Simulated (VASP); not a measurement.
# W (Im-3m) in VASP: single point with PBEsol

Aim: the single point of W with PBEsol.

All numbers are computed with VASP 6.6.1; they aren't measurements. Logs are shortened: lines on timing, memory, paths and dates and some standing lists are left out, and cuts for length are marked.

### 1 The cell of the first run

The structure is cubic, space group Im-3m (No. 229). The conventional cell has a = 3.165 Å, b = 3.165 Å, c = 3.165 Å, α = 90.00°, β = 90.00°, γ = 90.00°. W (site symmetry m-3m) has 14 W at 2.74 to 3.16 Å within 3.6 Å.

### 2 Single point, PBEsol

INCAR

```
SYSTEM = W
ALGO     = Normal         ! electronic algorithm
EDIFF    = 1E-6           ! SCF threshold, eV
ENCUT    = 500            ! plane-wave cutoff, eV
GGA      = PS             ! functional
GGA_COMPAT= .FALSE.      
ISIF     = 2              ! what is computed and relaxed
ISMEAR   = -1             ! smearing method
LASPH    = .TRUE.         ! aspherical terms in the spheres
LCHARG   = .FALSE.        ! write CHGCAR
LREAL    = .FALSE.        ! projectors in reciprocal space
LWAVE    = .FALSE.        ! write WAVECAR
NBANDS   = 13             ! bands
NELM     = 120            ! most SCF steps
PREC     = Accurate       ! precision mode
SIGMA    = 0.0272         ! smearing width, eV
```

KPOINTS

```
k-points
0
G
  12 12 12
  0 0 0
```

POSCAR

```
W
1.0
   -1.5823450000      1.5823450000      1.5823450000
    1.5823450000     -1.5823450000      1.5823450000
    1.5823450000      1.5823450000     -1.5823450000
W
1
Direct
    0.0000000000      0.0000000000      0.0000000000
```

Potentials or basis: VASP PAW PBE potentials, release 64 (W_sv).

The run is started by

```sh
$ cat potpaw_PBE.64/W_sv/POTCAR > POTCAR
$ mpirun -np 1 vasp_std > vasp.out
```

OUTCAR:

```text
SYSTEM = W
   EDIFF = 1E-6
   ENCUT = 500
   GGA = PS
   ISIF = 2
   ISMEAR = -1
   LASPH = .TRUE.
   LREAL = .FALSE.
   NELM = 120
   PREC = Accurate

 ion  position               nearest neighbor table
   1  0.000  0.000  0.000-

  LATTYP: Found a body centered cubic cell.
 ALAT       =     3.1646900000

  Lattice vectors:

 A1 = (  -1.5823450000,   1.5823450000,   1.5823450000)
 A2 = (   1.5823450000,  -1.5823450000,   1.5823450000)
 A3 = (   1.5823450000,   1.5823450000,  -1.5823450000)

Analysis of symmetry for initial positions (statically):
=====================================================================
 Subroutine PRICEL returns:
 Original cell was already a primitive cell.

 Routine SETGRP: Setting up the symmetry group for a
 body centered cubic supercell.

 Subroutine GETGRP returns: Found 48 space group operations
 (whereof 48 operations were pure point group operations)
 out of a pool of 48 trial point group operations.

The static configuration has the point symmetry O_h .

Analysis of symmetry for dynamics (positions and initial velocities):
=====================================================================
 Subroutine PRICEL returns:
 Original cell was already a primitive cell.

 Routine SETGRP: Setting up the symmetry group for a
 body centered cubic supercell.

 Subroutine GETGRP returns: Found 48 space group operations
 (whereof 48 operations were pure point group operations)
 out of a pool of 48 trial point group operations.

The dynamic configuration has the point symmetry O_h .

 Subroutine INISYM returns: Found 48 space group operations
 (whereof 48 operations are pure point group operations),
 and found     1 'primitive' translations

----------------------------------------------------------------------------------------

                                     Primitive cell

  volume of cell :      15.8476

  direct lattice vectors                    reciprocal lattice vectors
    -1.582345000  1.582345000  1.582345000     0.000000000  0.315986716  0.315986716
     1.582345000 -1.582345000  1.582345000     0.315986716  0.000000000  0.315986716
     1.582345000  1.582345000 -1.582345000     0.315986716  0.315986716  0.000000000

  length of vectors
     2.740701935  2.740701935  2.740701935     0.446872699  0.446872699  0.446872699

  position of ions in fractional coordinates (direct lattice)
     0.000000000  0.000000000  0.000000000

  ion indices of the primitive-cell ions
   primitive index   ion index
                 1           1

----------------------------------------------------------------------------------------

 KPOINTS: k-points

Automatic generation of k-mesh.
 Grid dimensions read from file:
 generate k-points for:   12   12   12

 Generating k-lattice:

  Cartesian coordinates                     Fractional coordinates (reciprocal lattice)
     0.000000000  0.026332226  0.026332226     0.083333333  0.000000000  0.000000000
     0.026332226  0.000000000  0.026332226     0.000000000  0.083333333  0.000000000
     0.026332226  0.026332226  0.000000000     0.000000000  0.000000000  0.083333333

  Length of vectors
     0.037239392  0.037239392  0.037239392

  Shift w.r.t. Gamma in fractional coordinates (k-lattice)
     0.000000000  0.000000000  0.000000000

 Subroutine IBZKPT returns following result:
 ===========================================

 Found     72 irreducible k-points:

 Following reciprocal coordinates:
            Coordinates               Weight
  0.000000  0.000000  0.000000      1.000000
  0.083333  0.000000  0.000000     12.000000
  0.166667  0.000000  0.000000     12.000000
  0.250000  0.000000  0.000000     12.000000
  0.333333  0.000000  0.000000     12.000000
  0.416667  0.000000  0.000000     12.000000
[... 16 lines left out ...]
  0.333333  0.083333  0.083333     24.000000
  0.416667  0.083333  0.083333     12.000000
 [... further k-points ...]
   k-points           NKPTS =     72   k-points in BZ     NKDIM =     72   number of bands    NBANDS=     13
   number of dos      NEDOS =    301   number of ions     NIONS =      1
   total plane-waves  NPLWV =   8000
   dimension x,y,z NGX =    20 NGY =   20 NGZ =   20
   dimension x,y,z NGXF=    40 NGYF=   40 NGZF=   40
   ions per type =               1
   NGX,Y,Z   is equivalent  to a cutoff of  12.13, 12.13, 12.13 a.u.
   NGXF,Y,Z  is equivalent  to a cutoff of  24.26, 24.26, 24.26 a.u.
 SYSTEM =  W
   PREC   = accura    normal or accurate (medium, high low for compatibility)
   ISTART =      0    job   : 0-new  1-cont  2-samecut
   ICHARG =      2    charge: 1-file 2-atom 10-const
   ISPIN  =      1    spin polarized calculation?
   LNONCOLLINEAR =      F non collinear calculations
   LSORBIT =      F    spin-orbit coupling
   LASPH  =      T    aspherical Exc in radial PAW
   ENCUT  =  500.0 eV  36.75 Ry    6.06 a.u.   5.00  5.00  5.00*2*pi/ulx,y,z
   NELM   =    120;   NELMIN=  2; NELMDL= -5     # of ELM steps
   EDIFF  = 0.1E-05   stopping-criterion for ELM
   LREAL  =      F    real-space projection
   EDIFFG = 0.1E-04   stopping-criterion for IOM
   NSW    =      0    number of steps for IOM
   IBRION =     -1    ionic relax: 0-MD 1-quasi-New 2-CG
   NFREE  =      0    steps in history (QN), initial steepest desc. (CG)
   ISIF   =      2    stress and relaxation
   ISYM   =      2    0-nonsym 1-usesym 2-fastsym
   POTIM  = 0.5000    time-step for ionic-motion
   TEBEG  =    0.0;   TEEND  =   0.0 temperature during run
   PSTRESS=    0.0 pullay stress
   NELECT =      14.0000    total number of electrons
   NUPDOWN=      -1.0000    fix difference up-down
   EMIN   =  10.00;   EMAX   =-10.00  energy-range for DOS
   EFERMI =   0.00;   METHOD = LEGACY
   ISMEAR =    -1;   SIGMA  =   0.03  broadening in eV -4-tet -1-fermi 0-gaus
   EFERMI_NEDOS =   21; number of points for ismear=-14 and -15
   IALGO  =     38    algorithm
   IMIX   =      4    mixing-type and parameters
     AMIX     =   0.40;   BMIX     =  1.00
     AMIX_MAG =   1.60;   BMIX_MAG =  1.00
  volume/ion in A,a.u.               =      15.85       106.94
  Fermi-wavevector in a.u.,A,eV,Ry     =   1.570832  2.968442 33.572544  2.467512
  Thomas-Fermi vector in A             =   2.672506
   LORBIT       =      0    0 simple, 1 ext, 2 COOP (PROOUT), +10 PAW based schemes
   GGA     = PS    functional components
   LHFCALC =     F    Hartree Fock is set to
   AEXX    =    0.0000 exact exchange contribution
   IVDW    =     0    specifies the selected vdW correction
   LEPSILON=     F    determine dielectric tensor
   LRPA    =     F    only Hartree local field effects (RPA)
 non-spin polarized calculation
  energy-cutoff  :      500.00
  volume of cell :       15.85
 maximum number of plane-waves:       420
   NGX =  9   NGY =  9   NGZ =  9

 number of electron      14.0000004 magnetization

 Free energy of the ion-electron system (eV)
  ---------------------------------------------------
  ext. energy  EPLUGINS =         0.00000000
  ---------------------------------------------------
  free energy    TOTEN  =       -13.80405180 eV

  energy without entropy =      -13.80209006  energy(sigma->0) =      -13.80307093

 E-fermi :  11.1799     XC(G=0): -13.7633

 val. band max:       11.1547611980   @ k =   0.4167   0.0833   0.0000
 cond. band min:      11.2007233632   @ k =  -0.1667   0.1667   0.0833
 fundamental gap:      0.0459621652
 Fermi energy:        11.1798817465

 k-point     1 :       0.0000    0.0000    0.0000
  band No.  band energies     occupation
      1     -62.8742      2.00000
      2     -26.4308      2.00000
      3     -26.4308      2.00000
      4     -26.4308      2.00000
      5       1.6244      2.00000
      6      10.0414      2.00000
      7      10.0414      2.00000
      8      10.0414      2.00000
      9      13.5116      0.00000
     10      13.5116      0.00000
     11      25.8217      0.00000
     12      25.8217      0.00000
     13      25.8217      0.00000

 k-point     2 :       0.0833    0.0000    0.0000
  band No.  band energies     occupation
      1     -62.8653      2.00000
      2     -26.5245      2.00000
      3     -26.4600      2.00000
      4     -26.4313      2.00000
      5       1.9587      2.00000
      6       9.8402      2.00000
      7       9.9891      2.00000
      8      10.3659      2.00000
      9      13.2103      0.00000
     10      13.5153      0.00000
     11      26.0987      0.00000
     12      26.3904      0.00000
     13      26.6192      0.00000

 k-point     3 :       0.1667    0.0000    0.0000
  band No.  band energies     occupation
      1     -62.8407      2.00000
      2     -26.7748      2.00000
      3     -26.5391      2.00000
      4     -26.4326      2.00000
      5       2.8724      2.00000
      6       9.3349      2.00000
      7       9.7336      2.00000
      8      11.3155      0.01357
      9      12.8158      0.00000
     10      13.5591      0.00000
     11      26.5642      0.00000
     12      27.9898      0.00000
     13      28.1658      0.00000
[... 305 lines left out ...]
 k-point    23 :       0.3333    0.0833    0.0833
  band No.  band energies     occupation
      1     -62.7451      2.00000
      2     -27.5851      2.00000
      3     -26.8696      2.00000
      4     -26.5228      2.00000
      5       5.6886      2.00000
      6       7.7607      2.00000
      7      10.2035      2.00000
      8      13.6388      0.00000
      9      14.3135      0.00000
     10      17.8982      0.00000
     11      22.3322      0.00000
     12      23.9755      0.00000
     13      27.8533      0.00000

 k-point    24 :       0.4167    0.0833    0.0833
  band No.  band energies     occupation
      1     -62.7370      2.00000
      2     -27.6402      2.00000
      3     -26.9114      2.00000
      4     -26.5252      2.00000
      5       5.6541      2.00000
      6       7.6622      2.00000
      7      11.0170      1.99499
      8      13.6581      0.00000
      9      14.4276      0.00000
     10      18.7229      0.00000
     11      21.1864      0.00000
     12      23.5045      0.00000
     13      27.3233      0.00000

 [... further k-points ...]

------------------------ aborting loop because EDIFF is reached ----------------------------------------

  FORCE on cell =-STRESS in cart. coord.  units (eV):
  Direction    XX          YY          ZZ          XY          YZ          ZX
  --------------------------------------------------------------------------------------
  -------------------------------------------------------------------------------------
  Total       -0.2231063     -0.2231063     -0.2231063      0.0000000      0.0000000      0.0000000
  in kB      -22.5558333    -22.5558333    -22.5558333      0.0000000      0.0000000      0.0000000
  external PRESSURE =     -22.5558333 kB  Pullay stress =       0.0000000 kB

 VOLUME and BASIS-vectors are now :
 -----------------------------------------------------------------------------
  energy-cutoff  :      500.00
  volume of cell :       15.85
      direct lattice vectors                 reciprocal lattice vectors
    -1.582345000  1.582345000  1.582345000     0.000000000  0.315986716  0.315986716
     1.582345000 -1.582345000  1.582345000     0.315986716  0.000000000  0.315986716
     1.582345000  1.582345000 -1.582345000     0.315986716  0.315986716  0.000000000

 POSITION                                       TOTAL-FORCE (eV/Angst)
 -----------------------------------------------------------------------------------
      0.00000      0.00000      0.00000         0.000000     -0.000000     -0.000000
 -----------------------------------------------------------------------------------
    total drift:                                0.000000      0.000000      0.000000

  FREE ENERGIE OF THE ION-ELECTRON SYSTEM (eV)
  ---------------------------------------------------
  free  energy   TOTEN  =       -13.8040518042 eV

  energy  without entropy=      -13.8020900571  energy(sigma->0) =      -13.80307093
```

It took 9.1 s on 1 thread of Intel Xeon 8481C, shared host; peak memory 0.13 GiB.

Results:

| Quantity | Value |
| --- | --- |
| Free energy | -13.8041 eV |
| Pressure | -2.3 GPa |
| Band gap on the k mesh | zero (bands 7 and 8 overlap by 6.41 eV) |

Caveat: the PAW data sets were made with another functional, which shifts forces and pressure a little; spin-orbit coupling is left out, which moves the levels of the heavy elements.

The gap in the log of VASP goes by the Fermi energy; the results here count the filled bands.